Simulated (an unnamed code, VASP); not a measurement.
# One calculation of HfB2, two programs

The input POSCAR:

```
HfB2
1.0
    3.1132700000      0.0117400000      0.0271500000
   -1.5464600000      2.7531700000     -0.0135300000
    0.0300800000      0.0000600000      3.4456400000
Hf B
1 2
Direct
    0.0136900000      0.0382300000      0.0214300000
    0.3287387940      0.6857600225      0.4981609758
    0.6644900000      0.3069900000      0.4705400000
```

Contents of INCAR.step1:

```
PREC = Accurate
ENCUT = 520
ISMEAR = -1
SIGMA = 0.1
LREAL = F
LASPH = T
NELM = 80
NBANDS = 15
GGA = PE
ALGO = Normal
EDIFF = 1E-4
LWAVE = T
LCHARG = F
```

INCAR.step2

```
PREC = Accurate
ENCUT = 520
EDIFF = 1E-6
ISMEAR = -1
SIGMA = 0.1
LREAL = F
LASPH = T
NELM = 80
ALGO = Normal
ISIF = 2
LWAVE = F
LCHARG = T
METAGGA = R2SCAN
LMIXTAU = T
LELF = T
LVHAR = T
NBANDS = 15
ISTART = 1
```

File KPOINTS:

```
Automatic mesh
0
Gamma
  7 7 6
```

Input for the unnamed code:

```yaml
crystal:
  lattice:
    - [3.11327, 0.01174, 0.02715]
    - [-1.54646, 2.75317, -0.01353]
    - [0.03008, 6.0e-05, 3.44564]
  atoms:
    - { symbol: Hf, position: [0.01369, 0.03823, 0.02143] }
    - { symbol: B, position: [0.3287387939749239, 0.6857600224832424, 0.4981609757687335] }
    - { symbol: B, position: [0.66449, 0.30699, 0.47054] }
basis:
  ecutwfc: 650.0
  xc_grid: 2
kpoints:
  mp_grid:
    grid: [7, 7, 6]
hamiltonian:
  xc: r2scan
scf:
  convergence:
    dr2_threshold: 1.0e-09
  occupations:
    method: fermi_dirac
    width: 0.1
output:
  forces: true
  stress: true
```

Alike in both runs: task single point; functional r2SCAN; k mesh 7 × 7 × 6; occupations fermi-dirac, width 0.1 eV; no spin polarisation.

|  | VASP | unnamed code |
| --- | --- | --- |
| version | VASP 6.6.1 | unnamed code |
| potentials or method | VASP PAW PBE potentials, release 64 (Hf_pv, B), cutoff 520 eV | plane waves, PAW |
| valence electrons in the cell | 16 | 32 |

VASP gave:

* pressure (GPa): 4.8
* traceless stress, the component that is largest in VASP (GPa): -9.45
* rms of the force components (eV/Å): 1.460

Which values does the unnamed code return?

Pressure (GPa): 5.3; traceless stress, the component that is largest in VASP (GPa): -9.38; rms of the force components (eV/Å): 1.454.

VASP's potentials were made for PBE, not for r2SCAN. Atom by atom the forces differ by 0.010 eV/Å (rms over components). With one functional, cell and mesh, what is left measures potentials, basis and numerics. VASP's potentials hold 16 valence electrons a cell and the unnamed code's 32, so a difference there can come from the potentials and not from the codes. The unnamed code's warnings: stress scf threshold loose.

Spin-orbit coupling is off throughout.
